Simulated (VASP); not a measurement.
Set up this calculation in VASP 6.6.1, as the native input.

| Item | Value |
| --- | --- |
| Task | single point |
| Functional | PBEsol |
| Potentials or basis | VASP PAW PBE potentials, release 64 (Zr_sv, S) |
| Cutoff | 500 eV |
| k mesh | 9 × 9 × 9, shifted |
| Occupations | fermi-dirac, width 0.03 eV |
| Spin | no spin polarisation |
| Dipole correction | no |
| Further INCAR settings | ALGO = Normal; EDIFF = 1e-06; NBANDS = 16; ISYM = 0 |

The structure of ZrS lies in POSCAR:

```
ZrS
1.0
    0.0000000000      2.3307480046      2.3307480046
    2.3307480046      0.0000000000      2.3307480046
    2.3307480046      2.3307480046      0.0000000000
Zr S
1 1
Direct
    0.0000000000      0.0000000000      0.0000000000
    0.5000000000      0.5000000000      0.5000000000
```

These files were run (other wordings do the same):

INCAR

```
SYSTEM = ZrS
  PREC = Accurate
  ENCUT = 500
  EDIFF = 1E-6
  ISMEAR = -1
  SIGMA = 0.03
  LREAL = .FALSE.
  LASPH = .TRUE.
  NELM = 120
  ALGO = Normal
  ISIF = 2
  LWAVE = .FALSE.
  LCHARG = .FALSE.
  GGA = PS
  ISYM = 0
  NBANDS = 16
  GGA_COMPAT = .FALSE.
```

KPOINTS

```
Automatic mesh
0
Gamma
  9 9 9
  0.5 0.5 0.5
```

Potentials or basis: VASP PAW PBE potentials, release 64 (Zr_sv, S).

Run with:

```sh
$ cat potpaw_PBE.64/Zr_sv/POTCAR potpaw_PBE.64/S/POTCAR > POTCAR
$ mpirun -np 1 vasp_std > vasp.out
```

Results of the run:

```
Pressure               : 89.3 GPa
Band gap on the k mesh : zero (bands 9 and 10 overlap by 4.41 eV)
```

Caveat: the cell stands under pressure; the PAW data sets were made with another functional, which shifts forces and pressure a little.

Run time: 4 min on 1 thread of Intel(R) Xeon(R) Processor (Emerald Rapids) (shared host), peak memory 0.6 GiB.
